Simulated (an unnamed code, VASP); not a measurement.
## Two plane-wave programs on TiTe

Contents of INCAR:

```
ALGO = Normal
EDIFF = 1E-7
EDIFFG = -0.01
ENCUT = 600
GGA = RP
IBRION = 2
ISIF = 3
ISMEAR = -1
LASPH = True
LCHARG = False
LREAL = False
LWAVE = False
NELM = 100
NSW = 60
PREC = Accurate
SIGMA = 0.05
```

KPOINTS

```
k-points
0
Gamma
  8 8 8
```

File POSCAR:

```
TiTe
1.0
    0.0000000000      3.0500668100      3.0500668100
    3.0500668100      0.0000000000      3.0500668100
    3.0500668100      3.0500668100      0.0000000000
Ti Te
1 1
Direct
    0.5000000000      0.5000000000      0.5000000000
    0.0000000000      0.0000000000      0.0000000000
```

File input.yaml:

```yaml
crystal:
  lattice:
    - [0.0, 3.05006681, 3.05006681]
    - [3.05006681, 0.0, 3.05006681]
    - [3.05006681, 3.05006681, 0.0]
  atoms:
    - { symbol: Ti, position: [0.5, 0.5, 0.5] }
    - { symbol: Te, position: [0.0, 0.0, 0.0] }
hamiltonian:
  xc: rpbe
  pseudopotentials: { kind: paw }
kpoints:
  mp_grid: { grid: [8, 8, 8] }
scf:
  occupations: { method: fermi_dirac, width: 0.05 }
output:
  forces: true
  stress: true
  eigenvalues: true
relax:
  f_tol: 0.01
  max_steps: 40
  cell: { stress_tol: 0.05 }
```

Alike in both runs: task relaxation of cell and atoms; functional RPBE; k mesh 8 × 8 × 8; occupations fermi-dirac, width 0.05 eV; no spin polarisation.

|  | VASP | unnamed code |
| --- | --- | --- |
| version | VASP 6.6.1 | unnamed code |
| potentials or method | VASP PAW PBE potentials, release 64 (Ti_sv, Te) | unnamed-code PAW |
| plane-wave cutoff (eV) | 600 | 420 |
| valence electrons in the cell | 18 | 28 |

```csv
,VASP,unnamed code,unnamed code less VASP
"gap on the k mesh at the Fermi level, each at its own relaxed structure (eV)",none,none,-
relaxed volume (Å³/atom),23.22,23.22,+0.004
relaxed cell length with the largest relative difference (Å),4.034,4.035,+0.0003
```

VASP's potentials were made for PBE, not for RPBE. A gap of «none» marks a metal or a gap that the smearing closes. VASP's potentials hold 18 valence electrons a cell and the unnamed code's 28, so a difference there can come from the potentials and not from the codes.

Neither program's run includes spin-orbit coupling. Noted on VASP's run: the volume moved by over 15 %; too few bands were computed for a metal, which touches its energy and stress. Noted on the unnamed code's run: the volume moved by over 15 %; the plane-wave basis is chosen anew once the cell has moved, so the energies of steps on either side of that aren't comparable.

Cost of the runs:

- unnamed code: 6.9 s of wall time on 2 threads of an Intel Xeon Platinum 8259CL (Skylake/Cascade Lake), started by `dft run input.yaml --threads 2 --pin off --max-ram 5632MiB --backend cpu --events-out ev --progress --plain --runs-dir out`.

Each time is that of a single run on a host shared with other jobs, which can slow it. The unnamed code's time covers its whole relaxation, of 6 steps. The unnamed code was a development build. These times show the scale of the cost.
